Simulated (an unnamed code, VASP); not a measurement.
One calculation of AlNi2, two programs

The input INCAR:

```
SYSTEM = AlNi2
  PREC = Accurate
  ENCUT = 520
  EDIFF = 1E-6
  ISMEAR = 0
  SIGMA = 0.1
  LREAL = .False.
  LASPH = .True.
  NELM = 60
  ALGO = Normal
  ISIF = 2
  LWAVE = .False.
  LCHARG = .False.
  GGA = PS
  NBANDS = 32
```

File KPOINTS:

```
Automatic mesh
0
Gamma
  1 1 1
  0 0 0
```

Contents of POSCAR:

```
AlNi2
1.0
    3.8833997290      0.0035951518      0.0418942255
   -1.9385863717      3.3884637583     -0.0471705976
    0.0517010489     -0.0373684394      4.8005580549
Al Ni
2 4
Direct
    0.2941537104      0.6632884256      0.2007235568
    0.6449110229      0.3381219655      0.7998074840
    0.3446027989      0.6667203775      0.6613333698
    0.6806524236      0.3508336496      0.3190820269
    0.0036351624      0.0115259456      0.5067817283
   -0.0113019179     -0.0137502413      0.0178130097
```

Input for the unnamed code:

```yaml
crystal:
  lattice:
    - [3.883399729, 0.0035951518, 0.0418942255]
    - [-1.9385863717, 3.3884637583, -0.0471705976]
    - [0.0517010489, -0.0373684394, 4.8005580549]
  atoms:
    - { symbol: Al, position: [0.2941537104, 0.6632884256, 0.2007235568] }
    - { symbol: Al, position: [0.6449110229, 0.3381219655, 0.799807484] }
    - { symbol: Ni, position: [0.3446027989, 0.6667203775, 0.6613333698] }
    - { symbol: Ni, position: [0.6806524236, 0.3508336496, 0.3190820269] }
    - { symbol: Ni, position: [0.0036351624, 0.0115259456, 0.5067817283] }
    - { symbol: Ni, position: [-0.0113019179, -0.0137502413, 0.0178130097] }
basis:
  ecutwfc: 420
kpoints:
  mp_grid: { grid: [1, 1, 1] }
hamiltonian:
  xc: pbesol
scf:
  occupations: { method: gaussian, width: 0.1 }
output:
  forces: true
  stress: true
  eigenvalues: true
```

Change from the starting cell: kmesh displaced: [1, 1, 1] Gamma-centred.

Alike in both runs: task single point; functional PBEsol; k mesh 1 × 1 × 1; occupations gaussian, width 0.1 eV; no spin polarisation.

|  | VASP | unnamed code |
| --- | --- | --- |
| version | VASP 6.6.1 | unnamed code |
| potentials or method | VASP PAW PBE potentials, release 64 (Al, Ni), cutoff 520 eV | scalar-relativistic, plane waves, PAW |
| valence electrons in the cell | 46 | 78 |

|  | VASP | unnamed code | unnamed code less VASP |
| --- | --- | --- | --- |
| gap on the k mesh at the Fermi level (eV) | 0.81 | 0.83 | +0.020 |
| least direct gap on the mesh (eV) | 0.81 | 0.83 | +0.020 |
| pressure (GPa) | 18.9 | 18.7 | -0.26 |
| traceless stress, the component that is largest in VASP (GPa) | 49.17 | 48.99 | -0.173 |
| rms of the force components (eV/Å) | 1.095 | 1.090 | -0.0050 |

VASP's potentials were made for PBE, not for PBEsol. Atom by atom the forces differ by 0.013 eV/Å (rms over components). VASP's potentials hold 46 valence electrons a cell and the unnamed code's 78, so a difference there can come from the potentials and not from the codes.

The k mesh is coarse, so the values compare programs but aren't converged.

How long it took:

|  | unnamed code | VASP |
| --- | --- | --- |
| wall time | 1.7 s | not given |
| run on | 1 thread | 1 core |
| processor | Arm Neoverse N1 | AMD EPYC 7R43 (Zen 3) |
| launch command | `dft run input.yaml --threads 1 --pin off --max-ram 2560MiB --backend cpu --events-out ev --progress --plain --runs-dir out` | `mpirun -np 1 vasp_gam > vasp.out` |

Each run was timed once on a host shared with other jobs, which can slow it. A time includes anything else that the run computed. The unnamed code was a development build. These times show the scale of the cost.
